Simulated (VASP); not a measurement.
A run of VASP 6.6.1 is set up as follows.

Contents of INCAR:

```
ALGO     = Normal         # electronic algorithm
DIPOL    = 0.5 0.5 0.500
EDIFF    = 1E-6           # SCF threshold, eV
ENCUT    = 400            # plane-wave cutoff, eV
GGA      = PE             # functional
GGA_COMPAT= False        
IDIPOL   = 3            
ISIF     = 2              # what is computed and relaxed
ISMEAR   = 0              # smearing method
IVDW     = 12             # dispersion correction
LASPH    = True           # aspherical terms in the spheres
LCHARG   = False          # write CHGCAR
LDIPOL   = True         
LREAL    = False          # projectors in reciprocal space
LWAVE    = False          # write WAVECAR
NBANDS   = 16             # bands
NELM     = 120            # most SCF steps
NELMDL   = -8           
PREC     = Accurate       # precision mode
SIGMA    = 0.01           # smearing width, eV
```

KPOINTS

```
k-points
0
Gamma
  9 9 1
```

POSCAR

```
InAs
1.0
    4.4293168774      0.0000000000      0.0000000000
   -2.2146584387      3.8359009372      0.0000000000
    0.0000000000      0.0000000000     28.0000000000
In As
1 1
Direct
    0.3333333333      0.6666666667      0.5093214286
    0.6666666667      0.3333333333      0.4906785714
```

Potentials or basis: VASP PAW PBE potentials, release 64 (In_d, As).

Launch:

```console
$ cat potpaw_PBE.64/In_d/POTCAR potpaw_PBE.64/As/POTCAR > POTCAR
$ mpirun -np 1 vasp_std > vasp.out
```

Q: Estimate the largest force.

A: 0.181 eV/Å.

Q: What does it give for the band gap on the k mesh?

A: 0.23 eV (least direct gap 0.53 eV).

Q: Estimate the dispersion energy per atom.

A: -0.127 eV.

Forces on the atoms (eV/Å):
```
In   0.000  0.000  0.181
As   0.000  0.000 -0.181
```

Caveat: semilocal functionals underestimate gaps, and a narrow one can read as zero; spin-orbit coupling is left out, which moves the levels of the heavy elements.

Run time: the PBE+D3(BJ) single point behind this (2 atoms in its input) took 1.7 min (wall time) on one MPI rank of Intel Xeon 8481C. The host was shared with other jobs.
